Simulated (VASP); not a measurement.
# Ta (Fd-3m) in VASP: further runs

Ta is run at these levels: PBE; tasks: single point.

Everything below comes from runs of VASP 6.6.1. Logs are shortened: lines on timing, memory, paths and dates and some standing lists are left out, and cuts for length are marked.

## Step 1: The cell of the first run

The structure is cubic, space group Fd-3m (No. 227). Conventional cell: a = 5.090 Å, b = 5.090 Å, c = 5.090 Å, α = 90.00°, β = 90.00°, γ = 90.00°. Ta (site symmetry -43m) has 4 Ta at 2.20 Å within 2.9 Å.

This isn't the form of Ta at room conditions, which is bcc.

## Step 2: Single point, PBE (16.48 Å³/atom)

INCAR reads:

```
PREC = Accurate
ENCUT = 500
EDIFF = 1E-6
ISMEAR = -1
SIGMA = 0.08
LREAL = F
LASPH = T
NELM = 120
ALGO = Normal
ISIF = 2
LWAVE = F
LCHARG = F
GGA = PE
NBANDS = 18
GGA_COMPAT = F
```

KPOINTS reads:

```
regular mesh
0
Gamma
  12 12 12
```

POSCAR reads:

```
Ta
1.0
    0.0000000000      2.5449450545      2.5449450545
    2.5449450545      0.0000000000      2.5449450545
    2.5449450545      2.5449450545      0.0000000000
Ta
2
Direct
   -0.1250000000     -0.1250000000     -0.1250000000
    0.1250000000      0.1250000000      0.1250000000
```

Potentials or basis: VASP PAW PBE potentials, release 64 (Ta_pv).

Run with:

```sh
$ cat potpaw_PBE.64/Ta_pv/POTCAR > POTCAR
$ mpirun -np 1 vasp_std > vasp.out
```

OUTCAR:

```text
PREC = Accurate
   ENCUT = 500
   EDIFF = 1E-6
   ISMEAR = -1
   LREAL = F
   LASPH = T
   NELM = 120
   ISIF = 2
   GGA = PE

 ion  position               nearest neighbor table
   1  0.875  0.875  0.875-   2 2.20   2 2.20   2 2.20   2 2.20
   2  0.125  0.125  0.125-   1 2.20   1 2.20   1 2.20   1 2.20

  LATTYP: Found a face centered cubic cell.
 ALAT       =     5.0898901090

  Lattice vectors:

 A1 = (   0.0000000000,   2.5449450545,   2.5449450545)
 A2 = (   2.5449450545,   0.0000000000,   2.5449450545)
 A3 = (   2.5449450545,   2.5449450545,   0.0000000000)

Analysis of symmetry for initial positions (statically):
=====================================================================
 Subroutine PRICEL returns:
 Original cell was already a primitive cell.

 Routine SETGRP: Setting up the symmetry group for a
 face centered cubic supercell.

 Subroutine GETGRP returns: Found 48 space group operations
 (whereof 12 operations were pure point group operations)
 out of a pool of 48 trial point group operations.

The static configuration has the point symmetry D_3d.
 The point group associated with its full space group is O_h .

Analysis of symmetry for dynamics (positions and initial velocities):
=====================================================================
 Subroutine PRICEL returns:
 Original cell was already a primitive cell.

 Routine SETGRP: Setting up the symmetry group for a
 face centered cubic supercell.

 Subroutine GETGRP returns: Found 48 space group operations
 (whereof 12 operations were pure point group operations)
 out of a pool of 48 trial point group operations.

The dynamic configuration has the point symmetry D_3d.
 The point group associated with its full space group is O_h .

 Subroutine INISYM returns: Found 48 space group operations
 (whereof 12 operations are pure point group operations),
 and found     1 'primitive' translations

----------------------------------------------------------------------------------------

                                     Primitive cell

  volume of cell :      32.9659

  direct lattice vectors                    reciprocal lattice vectors
     0.000000000  2.544945054  2.544945054    -0.196467896  0.196467896  0.196467896
     2.544945054  0.000000000  2.544945054     0.196467896 -0.196467896  0.196467896
     2.544945054  2.544945054  0.000000000     0.196467896  0.196467896 -0.196467896

  length of vectors
     3.599095812  3.599095812  3.599095812     0.340292378  0.340292378  0.340292378

  position of ions in fractional coordinates (direct lattice)
     0.875000000  0.875000000  0.875000000
     0.125000000  0.125000000  0.125000000

  ion indices of the primitive-cell ions
   primitive index   ion index
                 1           1
                 2           2

----------------------------------------------------------------------------------------

 KPOINTS: regular mesh

Automatic generation of k-mesh.
 Grid dimensions read from file:
 generate k-points for:   12   12   12

 Generating k-lattice:

  Cartesian coordinates                     Fractional coordinates (reciprocal lattice)
    -0.016372325  0.016372325  0.016372325     0.083333333  0.000000000  0.000000000
     0.016372325 -0.016372325  0.016372325     0.000000000  0.083333333  0.000000000
     0.016372325  0.016372325 -0.016372325     0.000000000  0.000000000  0.083333333

  Length of vectors
     0.028357698  0.028357698  0.028357698

  Shift w.r.t. Gamma in fractional coordinates (k-lattice)
     0.000000000  0.000000000  0.000000000

 Subroutine IBZKPT returns following result:
 ===========================================

 Found     72 irreducible k-points:

 Following reciprocal coordinates:
            Coordinates               Weight
  0.000000  0.000000  0.000000      1.000000
  0.083333  0.000000  0.000000      8.000000
  0.166667  0.000000  0.000000      8.000000
  0.250000  0.000000  0.000000      8.000000
  0.333333  0.000000  0.000000      8.000000
  0.416667  0.000000  0.000000      8.000000
[... 16 lines left out ...]
  0.500000  0.166667  0.000000     24.000000
 -0.416667  0.166667  0.000000     24.000000
 [... further k-points ...]
   k-points           NKPTS =     72   k-points in BZ     NKDIM =     72   number of bands    NBANDS=     18
   number of dos      NEDOS =    301   number of ions     NIONS =      2
   total plane-waves  NPLWV =  21952
   dimension x,y,z NGX =    28 NGY =   28 NGZ =   28
   dimension x,y,z NGXF=    56 NGYF=   56 NGZF=   56
   ions per type =               2
   NGX,Y,Z   is equivalent  to a cutoff of  12.93, 12.93, 12.93 a.u.
   NGXF,Y,Z  is equivalent  to a cutoff of  25.87, 25.87, 25.87 a.u.
 SYSTEM =  unknown system
   PREC   = accura    normal or accurate (medium, high low for compatibility)
   ISTART =      0    job   : 0-new  1-cont  2-samecut
   ICHARG =      2    charge: 1-file 2-atom 10-const
   ISPIN  =      1    spin polarized calculation?
   LNONCOLLINEAR =      F non collinear calculations
   LSORBIT =      F    spin-orbit coupling
   LASPH  =      T    aspherical Exc in radial PAW
   ENCUT  =  500.0 eV  36.75 Ry    6.06 a.u.   6.56  6.56  6.56*2*pi/ulx,y,z
   NELM   =    120;   NELMIN=  2; NELMDL= -5     # of ELM steps
   EDIFF  = 0.1E-05   stopping-criterion for ELM
   LREAL  =      F    real-space projection
   EDIFFG = 0.1E-04   stopping-criterion for IOM
   NSW    =      0    number of steps for IOM
   IBRION =     -1    ionic relax: 0-MD 1-quasi-New 2-CG
   NFREE  =      0    steps in history (QN), initial steepest desc. (CG)
   ISIF   =      2    stress and relaxation
   ISYM   =      2    0-nonsym 1-usesym 2-fastsym
   POTIM  = 0.5000    time-step for ionic-motion
   TEBEG  =    0.0;   TEEND  =   0.0 temperature during run
   PSTRESS=    0.0 pullay stress
   NELECT =      22.0000    total number of electrons
   NUPDOWN=      -1.0000    fix difference up-down
   EMIN   =  10.00;   EMAX   =-10.00  energy-range for DOS
   EFERMI =   0.00;   METHOD = LEGACY
   ISMEAR =    -1;   SIGMA  =   0.08  broadening in eV -4-tet -1-fermi 0-gaus
   EFERMI_NEDOS =   21; number of points for ismear=-14 and -15
   IALGO  =     38    algorithm
   IMIX   =      4    mixing-type and parameters
     AMIX     =   0.40;   BMIX     =  1.00
     AMIX_MAG =   1.60;   BMIX_MAG =  1.00
  volume/ion in A,a.u.               =      16.48       111.23
  Fermi-wavevector in a.u.,A,eV,Ry     =   1.430630  2.703499 27.847072  2.046702
  Thomas-Fermi vector in A             =   2.550454
   LORBIT       =      0    0 simple, 1 ext, 2 COOP (PROOUT), +10 PAW based schemes
   GGA     = PE    functional components
   LHFCALC =     F    Hartree Fock is set to
   AEXX    =    0.0000 exact exchange contribution
   IVDW    =     0    specifies the selected vdW correction
   LEPSILON=     F    determine dielectric tensor
   LRPA    =     F    only Hartree local field effects (RPA)
 non-spin polarized calculation
  energy-cutoff  :      500.00
  volume of cell :       32.97
 maximum number of plane-waves:       869
 NGX is ok and might be reduce to    28

 number of electron      22.0000001 magnetization

 Free energy of the ion-electron system (eV)
  ---------------------------------------------------
  ext. energy  EPLUGINS =         0.00000000
  ---------------------------------------------------
  free energy    TOTEN  =       -12.85814655 eV

  energy without entropy =      -12.82497928  energy(sigma->0) =      -12.84156292

 E-fermi :   6.2157     XC(G=0): -12.6405

 val. band max:        6.2005960912   @ k =   0.2500   0.0000   0.0000
 cond. band min:       6.2744204048   @ k =  -0.0833   0.0833   0.0000
 fundamental gap:      0.0738243136
 Fermi energy:         6.2157456611

 k-point     1 :       0.0000    0.0000    0.0000
  band No.  band energies     occupation
      1     -29.1825      2.00000
      2     -29.1825      2.00000
      3     -29.1825      2.00000
      4     -26.2892      2.00000
      5     -26.2892      2.00000
      6     -26.2892      2.00000
[... 10 lines left out ...]
     17      16.1091      0.00000
     18      17.7839      0.00000

 k-point     2 :       0.0833    0.0000    0.0000
  band No.  band energies     occupation
      1     -29.2109      2.00000
      2     -29.2109      2.00000
      3     -29.1868      2.00000
      4     -26.2807      2.00000
      5     -26.2530      2.00000
      6     -26.2530      2.00000
[... 10 lines left out ...]
     17      16.0450      0.00000
     18      17.6511      0.00000

 k-point     3 :       0.1667    0.0000    0.0000
  band No.  band energies     occupation
      1     -29.2853      2.00000
      2     -29.2853      2.00000
      3     -29.2009      2.00000
      4     -26.2537      2.00000
      5     -26.1574      2.00000
      6     -26.1574      2.00000
[... 10 lines left out ...]
     17      15.8544      0.00000
     18      17.6979      0.00000

 k-point     4 :       0.2500    0.0000    0.0000
  band No.  band energies     occupation
      1     -29.3802      2.00000
      2     -29.3802      2.00000
      3     -29.2252      2.00000
      4     -26.2083      2.00000
      5     -26.0337      2.00000
      6     -26.0337      2.00000
[... 375 lines left out ...]
      4     -26.6395      2.00000
      5     -25.6870      2.00000
      6     -25.5906      2.00000
[... 10 lines left out ...]
     17      15.1606      0.00000
     18      15.8745      0.00000

 k-point    23 :       0.5000    0.1667    0.0000
  band No.  band energies     occupation
      1     -29.8365      2.00000
      2     -29.6536      2.00000
      3     -28.7872      2.00000
      4     -26.6218      2.00000
      5     -25.6684      2.00000
      6     -25.4972      2.00000
[... 10 lines left out ...]
     17      13.8363      0.00000
     18      14.2671      0.00000

 k-point    24 :      -0.4167    0.1667    0.0000
  band No.  band energies     occupation
      1     -29.8679      2.00000
      2     -29.6220      2.00000
      3     -28.8078      2.00000
      4     -26.5857      2.00000
      5     -25.7098      2.00000
      6     -25.4655      2.00000
[... 10 lines left out ...]
     17      13.8425      0.00000
     18      14.8998      0.00000

 [... further k-points ...]

------------------------ aborting loop because EDIFF is reached ----------------------------------------

  FORCE on cell =-STRESS in cart. coord.  units (eV):
  Direction    XX          YY          ZZ          XY          YZ          ZX
  --------------------------------------------------------------------------------------
  -------------------------------------------------------------------------------------
  Total       22.3067007     22.3067007     22.3067007      0.0000000     -0.0000000      0.0000000
  in kB     1084.1283385   1084.1283385   1084.1283385      0.0000000     -0.0000000      0.0000000
  external PRESSURE =    1084.1283385 kB  Pullay stress =       0.0000000 kB

 VOLUME and BASIS-vectors are now :
 -----------------------------------------------------------------------------
  energy-cutoff  :      500.00
  volume of cell :       32.97
      direct lattice vectors                 reciprocal lattice vectors
     0.000000000  2.544945054  2.544945054    -0.196467896  0.196467896  0.196467896
     2.544945054  0.000000000  2.544945054     0.196467896 -0.196467896  0.196467896
     2.544945054  2.544945054  0.000000000     0.196467896  0.196467896 -0.196467896

 POSITION                                       TOTAL-FORCE (eV/Angst)
 -----------------------------------------------------------------------------------
      4.45365      4.45365      4.45365         0.000000      0.000000      0.000000
      0.63624      0.63624      0.63624        -0.000000     -0.000000     -0.000000
 -----------------------------------------------------------------------------------
    total drift:                                0.000000     -0.000000     -0.000000

  FREE ENERGIE OF THE ION-ELECTRON SYSTEM (eV)
  ---------------------------------------------------
  free  energy   TOTEN  =       -12.8581465504 eV

  energy  without entropy=      -12.8249792818  energy(sigma->0) =      -12.84156292
```

Wall time 27 s (1 thread of Intel Xeon 8481C, shared host); peak memory 0.18 GiB.

Results:

```
Free energy            : -12.8581 eV
Pressure               : 108.4 GPa
Band gap on the k mesh : zero (bands 11 and 12 overlap by 2.51 eV)
```

Levels at points of the mesh, in eV from the Fermi level:
| k point | band 7 | band 8 | band 9 | band 10 | band 11 | band 12 | band 13 | band 14 | band 15 | band 16 |
| --- | --- | --- | --- | --- | --- | --- | --- | --- | --- | --- |
| (0.00, 0.00, 0.00) | -7.48 | -3.32 | -3.32 | -0.67 | -0.67 | -0.67 | 3.29 | 3.29 | 3.29 | 9.89 |
| (0.50, 0.00, 0.00) | -3.55 | -3.34 | -2.93 | -2.93 | -1.50 | -1.50 | 1.48 | 5.59 | 5.59 | 7.09 |
| (0.50, 0.50, 0.00) | -4.92 | -4.92 | -1.42 | -1.42 | 0.99 | 0.99 | 1.57 | 1.57 | 7.34 | 7.34 |

Caveat: the cell stands under pressure; spin-orbit coupling is left out, which moves the levels of the heavy elements.

## Step 3: Single point, PBE (14.21 Å³/atom)

This run uses another cell than the first one, of 14.21 Å³/atom.

INCAR reads:

```
  PREC = Accurate
  ENCUT = 500
  EDIFF = 1E-6
  ISMEAR = -1
  SIGMA = 0.08
  LREAL = False
  LASPH = True
  NELM = 120
  ALGO = Normal
  ISIF = 2
  LWAVE = False
  LCHARG = False
  GGA = PE
  NBANDS = 18
  GGA_COMPAT = False
```

KPOINTS is that of step 2.

POSCAR reads:

```
Ta
1.0
    0.0000000000      2.4221019199      2.4221019199
    2.4221019199      0.0000000000      2.4221019199
    2.4221019199      2.4221019199      0.0000000000
Ta
2
Direct
   -0.1250000000     -0.1250000000     -0.1250000000
    0.1250000000      0.1250000000      0.1250000000
```

Potentials or basis: VASP PAW PBE potentials, release 64 (Ta_pv).

Run with:

```sh
$ cat potpaw_PBE.64/Ta_pv/POTCAR > POTCAR
$ mpirun -np 1 vasp_std > vasp.out
```

It took 28 s on 1 thread of Intel Xeon 8481C, shared host; peak memory 0.17 GiB.

Results (log left out):

```
Free energy            : -8.7019 eV
Pressure               : 192.6 GPa
Band gap on the k mesh : zero (bands 11 and 12 overlap by 3.79 eV)
```

Levels at points of the mesh, in eV from the Fermi level:
```csv
k point,band 8,band 9,band 10,band 11,band 12,band 13,band 14,band 15
"(0.00, 0.00, 0.00)",-4.29,-4.29,-0.79,-0.79,-0.79,4.01,4.01,4.01
"(0.50, 0.00, 0.00)",-3.73,-3.73,-3.37,-2.01,-2.01,2.28,6.67,6.67
"(0.50, 0.50, 0.00)",-6.03,-1.93,-1.93,1.38,1.38,2.11,2.11,8.59
```

Caveat: atoms lie so close that the PAW spheres overlap strongly, which falsifies energies and pressures; the cell stands under pressure; spin-orbit coupling is left out, which moves the levels of the heavy elements.

(Continued in part 2 of 2.)

The gap in the log of VASP goes by the Fermi energy; the results here count the filled bands.